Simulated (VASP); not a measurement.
CdSi47 (a cell with a defect), 48 atoms in the cell. The cell holds a defect, 48 atoms: a = 11.384 Å, b = 7.590 Å, c = 12.710 Å, α = 90.00°, β = 90.00°, γ = 120.00°. 

```yaml
Program: VASP 6.6.1
Task: single point
Functional: PBE
Potentials_or_basis: VASP PAW PBE potentials, release 64 (Si, Cd)
Cutoff: 520 eV
k_mesh: 2 × 3 × 2
Occupations: fermi-dirac, width 0.01 eV
Spin: no spin polarisation
Dipole_correction: no
Charge: -2
Further_INCAR_settings: LREAL = Auto; ALGO = Normal; EDIFF = 1e-06; NBANDS = 130; NELECT = 202.0
```

Potentials or basis: VASP PAW PBE potentials, release 64 (Si, Cd).

Launch:

```sh
$ cat potpaw_PBE.64/Si/POTCAR potpaw_PBE.64/Cd/POTCAR > POTCAR
$ mpirun -np 1 vasp_std > vasp.out
```

Hardware: 1 thread of AMD EPYC 9R45 96-Core Processor (Zen 5), on a shared host.

Question: How long does it take, and how much memory?

Answer: Run time: 20 min on 1 thread of AMD EPYC 9R45 96-Core Processor (Zen 5) (shared host), peak memory 1.2 GiB. Counts: scf iterations 17, k points 8.
